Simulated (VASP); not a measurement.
# C (P6_3/mmc) in VASP: further runs, part 3 of 3

VASP 6.6.1. The steps go on from the part before.

### 4 Single point, PBE

INCAR

```
  PREC = Accurate
  ENCUT = 600
  EDIFF = 1E-6
  ISMEAR = -1
  SIGMA = 0.05
  LREAL = F
  LASPH = T
  NELM = 120
  ALGO = Normal
  ISIF = 2
  LWAVE = F
  LCHARG = F
  GGA = PE
  NBANDS = 16
  GGA_COMPAT = F
```

KPOINTS

```
regular mesh
0
Gamma
  8 8 3
```

POSCAR

```
C
1.0
    2.4665430018      0.0000000000      0.0000000000
   -1.2332715009      2.1360888991      0.0000000000
    0.0000000000      0.0000000000      8.5162281476
C
4
Direct
    1.0000000000      1.0000000000      0.2500000000
    0.0000000000      0.0000000000      0.7500000000
    0.3333333333      0.6666666667      0.2500000000
    0.6666666667      0.3333333333      0.7500000000
```

Potentials or basis: VASP PAW PBE potentials, release 64 (C).

Run with:

```console
> cat potpaw_PBE.64/C/POTCAR > POTCAR
> mpirun -np 1 vasp_std > vasp.out
```

OUTCAR:

```text
PREC = Accurate
   ENCUT = 600
   EDIFF = 1E-6
   ISMEAR = -1
   LREAL = F
   LASPH = T
   NELM = 120
   ISIF = 2
   GGA = PE

 ion  position               nearest neighbor table
   1  0.000  0.000  0.250-   3 1.42   3 1.42   3 1.42
   2  0.000  0.000  0.750-   4 1.42   4 1.42   4 1.42
   3  0.333  0.667  0.250-   1 1.42   1 1.42   1 1.42
   4  0.667  0.333  0.750-   2 1.42   2 1.42   2 1.42

  LATTYP: Found a hexagonal cell.
 ALAT       =     2.4665430018
 C/A-ratio  =     3.4526980237

  Lattice vectors:

 A1 = (   2.4665430018,   0.0000000000,   0.0000000000)
 A2 = (  -1.2332715009,   2.1360888991,   0.0000000000)
 A3 = (   0.0000000000,   0.0000000000,   8.5162281476)

Analysis of symmetry for initial positions (statically):
=====================================================================
 Subroutine PRICEL returns:
 Original cell was already a primitive cell.

 Routine SETGRP: Setting up the symmetry group for a
 hexagonal supercell.

 Subroutine GETGRP returns: Found 24 space group operations
 (whereof 12 operations were pure point group operations)
 out of a pool of 24 trial point group operations.

The static configuration has the point symmetry D_3d.
 The point group associated with its full space group is D_6h.

Analysis of symmetry for dynamics (positions and initial velocities):
=====================================================================
 Subroutine PRICEL returns:
 Original cell was already a primitive cell.

 Routine SETGRP: Setting up the symmetry group for a
 hexagonal supercell.

 Subroutine GETGRP returns: Found 24 space group operations
 (whereof 12 operations were pure point group operations)
 out of a pool of 24 trial point group operations.

The dynamic configuration has the point symmetry D_3d.
 The point group associated with its full space group is D_6h.

 Subroutine INISYM returns: Found 24 space group operations
 (whereof 12 operations are pure point group operations),
 and found     1 'primitive' translations

----------------------------------------------------------------------------------------

                                     Primitive cell

  volume of cell :      44.8699

  direct lattice vectors                    reciprocal lattice vectors
     2.466543002  0.000000000  0.000000000     0.405425731  0.234072655  0.000000000
    -1.233271501  2.136088899  0.000000000     0.000000000  0.468145310  0.000000000
     0.000000000  0.000000000  8.516228148     0.000000000  0.000000000  0.117422876

  length of vectors
     2.466543002  2.466543002  8.516228148     0.468145310  0.468145310  0.117422876

  position of ions in fractional coordinates (direct lattice)
     0.000000000  0.000000000  0.250000000
     0.000000000  0.000000000  0.750000000
     0.333333333  0.666666667  0.250000000
     0.666666667  0.333333333  0.750000000

  ion indices of the primitive-cell ions
   primitive index   ion index
                 1           1
                 2           2
                 3           3
                 4           4

----------------------------------------------------------------------------------------

 KPOINTS: regular mesh

Automatic generation of k-mesh.
 Grid dimensions read from file:
 generate k-points for:    8    8    3

 Generating k-lattice:

  Cartesian coordinates                     Fractional coordinates (reciprocal lattice)
     0.050678216  0.029259082  0.000000000     0.125000000  0.000000000  0.000000000
     0.000000000  0.058518164  0.000000000     0.000000000  0.125000000  0.000000000
     0.000000000  0.000000000  0.039140959     0.000000000  0.000000000  0.333333333

  Length of vectors
     0.058518164  0.058518164  0.039140959

  Shift w.r.t. Gamma in fractional coordinates (k-lattice)
     0.000000000  0.000000000  0.000000000

 Subroutine IBZKPT returns following result:
 ===========================================

 Found     20 irreducible k-points:

 Following reciprocal coordinates:
            Coordinates               Weight
  0.000000  0.000000  0.000000      1.000000
  0.125000  0.000000  0.000000      6.000000
  0.250000  0.000000  0.000000      6.000000
  0.375000  0.000000  0.000000      6.000000
  0.500000  0.000000  0.000000      3.000000
  0.125000  0.125000  0.000000      6.000000
[... 12 lines left out ...]
  0.250000  0.250000  0.333333     12.000000
  0.375000  0.250000  0.333333     12.000000
   k-points           NKPTS =     20   k-points in BZ     NKDIM =     20   number of bands    NBANDS=     16
   number of dos      NEDOS =    301   number of ions     NIONS =      4
   total plane-waves  NPLWV =  28000
   dimension x,y,z NGX =    20 NGY =   20 NGZ =   70
   dimension x,y,z NGXF=    40 NGYF=   40 NGZF=  140
   ions per type =               4
   NGX,Y,Z   is equivalent  to a cutoff of  13.48, 13.48, 13.66 a.u.
   NGXF,Y,Z  is equivalent  to a cutoff of  26.96, 26.96, 27.33 a.u.
 SYSTEM =  unknown system
   PREC   = accura    normal or accurate (medium, high low for compatibility)
   ISTART =      0    job   : 0-new  1-cont  2-samecut
   ICHARG =      2    charge: 1-file 2-atom 10-const
   ISPIN  =      1    spin polarized calculation?
   LNONCOLLINEAR =      F non collinear calculations
   LSORBIT =      F    spin-orbit coupling
   LASPH  =      T    aspherical Exc in radial PAW
   ENCUT  =  600.0 eV  44.10 Ry    6.64 a.u.   4.93  4.93 17.01*2*pi/ulx,y,z
   NELM   =    120;   NELMIN=  2; NELMDL= -5     # of ELM steps
   EDIFF  = 0.1E-05   stopping-criterion for ELM
   LREAL  =      F    real-space projection
   EDIFFG = 0.1E-04   stopping-criterion for IOM
   NSW    =      0    number of steps for IOM
   IBRION =     -1    ionic relax: 0-MD 1-quasi-New 2-CG
   NFREE  =      0    steps in history (QN), initial steepest desc. (CG)
   ISIF   =      2    stress and relaxation
   ISYM   =      2    0-nonsym 1-usesym 2-fastsym
   POTIM  = 0.5000    time-step for ionic-motion
   TEBEG  =    0.0;   TEEND  =   0.0 temperature during run
   PSTRESS=    0.0 pullay stress
   NELECT =      16.0000    total number of electrons
   NUPDOWN=      -1.0000    fix difference up-down
   EMIN   =  10.00;   EMAX   =-10.00  energy-range for DOS
   EFERMI =   0.00;   METHOD = LEGACY
   ISMEAR =    -1;   SIGMA  =   0.05  broadening in eV -4-tet -1-fermi 0-gaus
   EFERMI_NEDOS =   21; number of points for ismear=-14 and -15
   IALGO  =     38    algorithm
   IMIX   =      4    mixing-type and parameters
     AMIX     =   0.40;   BMIX     =  1.00
     AMIX_MAG =   1.60;   BMIX_MAG =  1.00
  volume/ion in A,a.u.               =      11.22        75.70
  Fermi-wavevector in a.u.,A,eV,Ry     =   1.160904  2.193791 18.336553  1.347699
  Thomas-Fermi vector in A             =   2.297482
   LORBIT       =      0    0 simple, 1 ext, 2 COOP (PROOUT), +10 PAW based schemes
   GGA     = PE    functional components
   LHFCALC =     F    Hartree Fock is set to
   AEXX    =    0.0000 exact exchange contribution
   IVDW    =     0    specifies the selected vdW correction
   LEPSILON=     F    determine dielectric tensor
   LRPA    =     F    only Hartree local field effects (RPA)
 non-spin polarized calculation
  energy-cutoff  :      600.00
  volume of cell :       44.87
 maximum number of plane-waves:      1524
 NGX is ok and might be reduce to    20

 number of electron      16.0000001 magnetization

 Free energy of the ion-electron system (eV)
  ---------------------------------------------------
  ext. energy  EPLUGINS =         0.00000000
  ---------------------------------------------------
  free energy    TOTEN  =       -36.91545311 eV

  energy without entropy =      -36.91545311  energy(sigma->0) =      -36.91545311

 E-fermi :   2.7744     XC(G=0):  -8.7288

 val. band max:        1.8446908170   @ k =   0.3750   0.2500   0.0000
 cond. band min:       3.7489280777   @ k =   0.3750   0.2500   0.3333
 fundamental gap:      1.9042372607
 Fermi energy:         2.7744473089

 k-point     1 :       0.0000    0.0000    0.0000
  band No.  band energies     occupation
      1     -16.7317      2.00000
      2     -16.6955      2.00000
      3      -5.0477      2.00000
      4      -4.5612      2.00000
      5      -0.2434      2.00000
      6      -0.2434      2.00000
[... 357 lines left out ...]
      3      -9.6503      2.00000
      4      -9.6478      2.00000
      5      -6.9383      2.00000
      6      -6.9333      2.00000
[... 8 lines left out ...]
     15      15.2062      0.00000
     16      15.6633      0.00000

------------------------ aborting loop because EDIFF is reached ----------------------------------------

  FORCE on cell =-STRESS in cart. coord.  units (eV):
  Direction    XX          YY          ZZ          XY          YZ          ZX
  --------------------------------------------------------------------------------------
  -------------------------------------------------------------------------------------
  Total        0.0398650      0.0398650     -0.0580707      0.0000000     -0.0000000      0.0000000
  in kB        1.4234659      1.4234659     -2.0735392      0.0000000     -0.0000000      0.0000000
  external PRESSURE =       0.2577975 kB  Pullay stress =       0.0000000 kB

 VOLUME and BASIS-vectors are now :
 -----------------------------------------------------------------------------
  energy-cutoff  :      600.00
  volume of cell :       44.87
      direct lattice vectors                 reciprocal lattice vectors
     2.466543002  0.000000000  0.000000000     0.405425731  0.234072655  0.000000000
    -1.233271501  2.136088899  0.000000000     0.000000000  0.468145310  0.000000000
     0.000000000  0.000000000  8.516228148     0.000000000  0.000000000  0.117422876

 POSITION                                       TOTAL-FORCE (eV/Angst)
 -----------------------------------------------------------------------------------
      0.00000      0.00000      2.12906         0.000000      0.000000      0.000000
      0.00000      0.00000      6.38717        -0.000000     -0.000000      0.000000
     -0.00000      1.42406      2.12906         0.000000      0.000000     -0.000000
      1.23327      0.71203      6.38717        -0.000000     -0.000000     -0.000000
 -----------------------------------------------------------------------------------
    total drift:                                0.000000      0.000000      0.000000

  FREE ENERGIE OF THE ION-ELECTRON SYSTEM (eV)
  ---------------------------------------------------
  free  energy   TOTEN  =       -36.9154531132 eV

  energy  without entropy=      -36.9154531106  energy(sigma->0) =      -36.91545311
```

OSZICAR:

```text
N       E                     dE             d eps       ncg     rms          rms(c)
DAV:   1     0.531580771443E+02    0.53158E+02   -0.82501E+03   640   0.101E+03
DAV:   2    -0.350870229559E+02   -0.88245E+02   -0.78951E+02   912   0.200E+02
DAV:   3    -0.393620253343E+02   -0.42750E+01   -0.42468E+01   872   0.421E+01
DAV:   4    -0.394059918828E+02   -0.43967E-01   -0.43945E-01   776   0.521E+00
DAV:   5    -0.394068122509E+02   -0.82037E-03   -0.82033E-03   840   0.672E-01    0.889E+00
DAV:   6    -0.375481203425E+02    0.18587E+01   -0.13511E+00   736   0.691E+00    0.520E+00
DAV:   7    -0.369029742687E+02    0.64515E+00   -0.17330E+00   760   0.787E+00    0.142E+00
DAV:   8    -0.369157549237E+02   -0.12781E-01   -0.63889E-02   728   0.148E+00    0.210E-01
DAV:   9    -0.369151169548E+02    0.63797E-03   -0.12460E-03   848   0.234E-01    0.111E-01
DAV:  10    -0.369154510688E+02   -0.33411E-03   -0.10963E-03   704   0.206E-01    0.626E-02
DAV:  11    -0.369154506377E+02    0.43113E-06   -0.21431E-05   856   0.307E-02    0.105E-02
DAV:  12    -0.369154530186E+02   -0.23809E-05   -0.22162E-06   728   0.135E-02    0.208E-03
DAV:  13    -0.369154531132E+02   -0.94622E-07   -0.28215E-07   624   0.367E-03
   1 F= -.36915453E+02 E0= -.36915453E+02  d E =-.253214E-08
```

stdout:

```text
POSCAR found type information on POSCAR C
 POSCAR found :  1 types and       4 ions
 scaLAPACK will be used
 LDA part: xc-table for (Slater+PW92), standard interpolation
 POSCAR, INCAR and KPOINTS ok, starting setup
 FFT: planning ... GRIDC
 FFT: planning ... GRID_SOFT
 FFT: planning ... GRID
 WAVECAR not read
 entering main loop
```

Wall time 24 s (1 thread of Intel Xeon 8481C, shared host); peak memory 0.16 GiB.

What came out:

| Property | Result |
| --- | --- |
| Free energy | -36.9155 eV |
| Pressure | 0.0 GPa |

Caveat: this functional lacks dispersion, which binds layers or chains, so the pressure and a relaxed spacing across them are unreliable.

### 5 Single point, PBE

INCAR

```
SYSTEM = C
PREC = Accurate
ENCUT = 600
EDIFF = 1E-6
ISMEAR = -1
SIGMA = 0.2
LREAL = .FALSE.
LASPH = .TRUE.
NELM = 120
ALGO = Normal
ISIF = 2
LWAVE = .FALSE.
LCHARG = .FALSE.
GGA = PE
NBANDS = 16
GGA_COMPAT = .FALSE.
```

KPOINTS

```
regular mesh
0
G
  15 15 4
  0 0 0
```

POSCAR

```
C
1.0
    2.4665665061      0.0000000000      0.0000000000
   -1.2332832531      2.1361092544      0.0000000000
    0.0000000000      0.0000000000      8.5267424969
C
4
Direct
    1.0000000000      1.0000000000      0.2500000000
    0.0000000000      0.0000000000      0.7500000000
    0.3333333333      0.6666666667      0.2500000000
    0.6666666667      0.3333333333      0.7500000000
```

Run with:

```console
> cat potpaw_PBE.64/C/POTCAR > POTCAR
> mpirun -np 1 vasp_std > vasp.out
```

It took 42 s on 1 thread of Intel Xeon (Emerald Rapids), shared host; peak memory 0.19 GiB.

Results (log left out):

- Free energy: -36.9194 eV
- Pressure: 0.0 GPa
- Band gap on the k mesh: zero (filled and empty bands touch)

Stress tensor (GPa, compression positive):
```
 0.15  0.00  0.00
 0.00  0.15  0.00
 0.00  0.00 -0.20
```

Levels at points of the mesh, in eV from the Fermi level:
```tsv
k point	band 6	band 7	band 8	band 9	band 10	band 11
(0.00, 0.00, 0.00)	-3.04	-3.04	-3.04	3.09	6.40	8.30
(0.00, 0.00, 0.50)	-3.04	-3.04	-3.04	4.35	4.35	8.31
```

Caveat: this functional lacks dispersion, which binds layers or chains, so the pressure and a relaxed spacing across them are unreliable.

### 6 Summary

```csv
cell,k mesh,smearing,gap on the mesh (eV),pressure (GPa)
"a = 2.467, b = 2.467, c = 8.527 Å, angles 90.0, 90.0, 120.0°, 4 atoms",5 × 5 × 2,fermi-dirac 0.05 eV,-,0.2
"a = 2.467, b = 2.467, c = 8.527 Å, angles 90.0, 90.0, 120.0°, 4 atoms",9 × 9 × 3,fermi-dirac 0.05 eV,none,0.1
"a = 2.467, b = 2.467, c = 8.516 Å, angles 90.0, 90.0, 120.0°, 4 atoms",8 × 8 × 3,fermi-dirac 0.05 eV,-,0.0
"a = 2.467, b = 2.467, c = 8.527 Å, angles 90.0, 90.0, 120.0°, 4 atoms",15 × 15 × 4,fermi-dirac 0.2 eV,none,0.0
```

Alike in all rows: task single point; level PBE; potentials or basis VASP PAW PBE potentials, release 64 (C); no spin polarisation; cutoff (eV) 600.

Caveats: some runs use coarse meshes; this functional lacks dispersion, which binds layers or chains, so the pressure and a relaxed spacing across them are unreliable.

Absolute energies hang on the potentials; compare differences alone.

The gap in the log of VASP goes by the Fermi energy; the results here count the filled bands.